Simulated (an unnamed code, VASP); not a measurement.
Two plane-wave programs on CuI

The input INCAR:

```
ALGO = Normal
EDIFF = 1E-6
ENCUT = 600
GGA = PE
GGA_COMPAT = F
ISIF = 2
ISMEAR = 0
ISPIN = 2
LASPH = T
LCHARG = F
LMAXMIX = 4
LORBIT = 11
LREAL = F
LWAVE = F
MAGMOM = 1 1 0 0
NBANDS = 30
NELM = 200
PREC = Accurate
SIGMA = 0.1
```

Contents of KPOINTS:

```
k-points
0
Gamma
  6 6 2
```

File POSCAR:

```
CuI
1.0
    3.8135784899      0.0000000000      0.0000000000
   -1.9067892450      3.3026558516      0.0000000000
    0.0000000000      0.0000000000     10.1450052702
Cu I
2 2
Direct
    0.3333333333      0.6666666667      0.2500000000
    0.6666666667      0.3333333333      0.7500000000
    0.3333333333      0.6666666667      0.7500000000
    0.6666666667      0.3333333333      0.2500000000
```

Input for the unnamed code:

```yaml
crystal:
  lattice:
    - [3.8135784899, 0.0, 0.0]
    - [-1.906789245, 3.3026558516, 0.0]
    - [0.0, 0.0, 10.1450052702]
  atoms:
    - { symbol: Cu, position: [0.3333333333, 0.6666666667, 0.25], spin: 1.0 }
    - { symbol: Cu, position: [0.6666666667, 0.3333333333, 0.75], spin: 1.0 }
    - { symbol: I, position: [0.3333333333, 0.6666666667, 0.75] }
    - { symbol: I, position: [0.6666666667, 0.3333333333, 0.25] }
basis:
  ecutwfc: 420
kpoints:
  mp_grid: { grid: [6, 6, 2] }
hamiltonian:
  xc: pbe
scf:
  occupations: { method: gaussian, width: 0.1 }
  lower_state_search: "off"
output:
  forces: true
  stress: true
  eigenvalues: true
  populations: true
magnetization:
  spin_polarized: true
```

Alike in both runs: task single point; functional PBE; k mesh 6 × 6 × 2; occupations gaussian, width 0.1 eV; collinear spin.

|  | VASP | unnamed code |
| --- | --- | --- |
| version | VASP 6.6.1 | unnamed code |
| potentials or method | VASP PAW PBE potentials, release 64 (Cu, I) | scalar-relativistic, plane waves, PAW |
| plane-wave cutoff (eV) | 600 | 420 |
| valence electrons in the cell | 36 | 72 |

|  | VASP | unnamed code | unnamed code less VASP |
| --- | --- | --- | --- |
| gap on the k mesh at the Fermi level (eV) | 2.00 | 1.99 | -0.008 |
| least direct gap on the mesh (eV) | 2.00 | 1.99 | -0.008 |
| pressure (GPa) | 23.9 | 24.2 | +0.26 |
| traceless stress, the component that is largest in VASP (GPa) | -23.91 | -24.18 | -0.272 |
| net moment per atom (μB) | 0.00 | 0.00 | 0.000 |

The functional is the same, so the differences come from potentials, cutoffs and numerics. VASP's potentials hold 36 valence electrons a cell and the unnamed code's 72, so a difference there can come from the potentials and not from the codes. The unnamed code's warnings: seeded moment not kept.

Neither program's run includes spin-orbit coupling.

Cost of the runs:

- unnamed code: 7.7 s of wall time on 1 thread of an Intel Xeon 6975P-C (Granite Rapids), started by `dft run input.yaml --threads 1 --pin off --max-ram 2560MiB --backend cpu --events-out ev --progress --plain --runs-dir out`.

Each run was timed once on a shared host, so it is rough. A time includes anything else that the run computed. The unnamed code was a development build. These times show the scale of the cost.
